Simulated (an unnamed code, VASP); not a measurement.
**Two plane-wave programs on Ti**

INCAR

```
SYSTEM = Ti
PREC     = Accurate       ! precision mode
ENCUT    = 520            ! plane-wave cutoff, eV
EDIFF    = 1E-6           ! SCF threshold, eV
ISMEAR   = 0              ! smearing method
SIGMA    = 0.15           ! smearing width, eV
LREAL    = .FALSE.        ! projectors in reciprocal space
LASPH    = .TRUE.         ! aspherical terms in the spheres
NELM     = 60             ! most SCF steps
ALGO     = Fast           ! electronic algorithm
ISIF     = 2              ! what is computed and relaxed
LWAVE    = .FALSE.        ! write WAVECAR
LCHARG   = .FALSE.        ! write CHGCAR
GGA      = PS             ! functional
NBANDS   = 32             ! bands
```

The input KPOINTS:

```
regular mesh
0
G
  18 18 6
  0 0 0
```

POSCAR

```
Ti
1.0
    2.9001878206      0.0000000000      0.0000000000
   -1.4500939103      2.5116363284      0.0000000000
    0.0000000000      0.0000000000      9.1816218367
Ti
4
Direct
    0.3042317698      0.6666666667      0.1250000000
    0.3624348968      0.6666666667      0.6250000000
    0.6666666667      0.3333333333      0.3750000000
    0.6666666667      0.3333333333      0.8750000000
```

Input for the unnamed code:

```yaml
crystal:
  lattice:
    - [2.9001878206, 0.0, 0.0]
    - [-1.4500939103, 2.5116363284, 0.0]
    - [0.0, 0.0, 9.1816218367]
  atoms:
    - { symbol: Ti, position: [0.3042317698, 0.6666666667, 0.125] }
    - { symbol: Ti, position: [0.3624348968, 0.6666666667, 0.625] }
    - { symbol: Ti, position: [0.6666666667, 0.3333333333, 0.375] }
    - { symbol: Ti, position: [0.6666666667, 0.3333333333, 0.875] }
basis:
  ecutwfc: 520.0
kpoints:
  mp_grid: { grid: [18, 18, 6] }
hamiltonian:
  xc: pbesol
  pseudopotentials: { kind: paw, paw: { folder: soft_1 } }
scf:
  occupations: { method: gaussian, width: 0.15 }
output:
  forces: true
  stress: true
  eigenvalues: true
```

Change from the starting cell: mode 4 frozen in at -0.084 Å and mode 5 at +0.000 Å (largest displacements).

Alike in both runs: task single point; functional PBEsol; k mesh 18 × 18 × 6; occupations gaussian, width 0.15 eV; no spin polarisation.

```csv
,VASP,unnamed code
version,VASP 6.6.1,unnamed code
potentials or method,"VASP PAW PBE potentials, release 64 (Ti_sv)","scalar-relativistic, plane waves, PAW"
plane-wave cutoff (eV),520,520
valence electrons in the cell,48,48
```

The unnamed code gave:

| Quantity | Value |
| --- | --- |
| gap on the k mesh at the Fermi level (eV) | none |
| pressure (GPa) | 0.0 |
| traceless stress, the component that is largest in VASP (GPa) | -0.06 |
| rms of the force components (eV/Å) | 0.048 |

Which values does VASP return?

gap on the k mesh at the Fermi level (eV): none; pressure (GPa): -0.3; traceless stress, the component that is largest in VASP (GPa): -0.07; rms of the force components (eV/Å): 0.047.

VASP's potentials were made for PBE, not for PBEsol, and the unnamed code warns of the same on its side. Atom by atom the forces differ by 0.000 eV/Å (rms over components). A gap of «none» marks a metal or a gap that the smearing closes. With one functional, cell and mesh, what is left measures potentials, basis and numerics.

How long it took:

- unnamed code: 27 s of wall time on 4 threads of an AMD EPYC 7R43 (Zen 3), started by `dft run input.yaml --threads 4 --pin off --max-ram 8192MiB --backend cpu --events-out ev --progress --plain --runs-dir out`.

Each run was timed once on a shared host, so it is rough. A time includes anything else that the run computed. The unnamed code was a development build. These times show the scale of the cost.
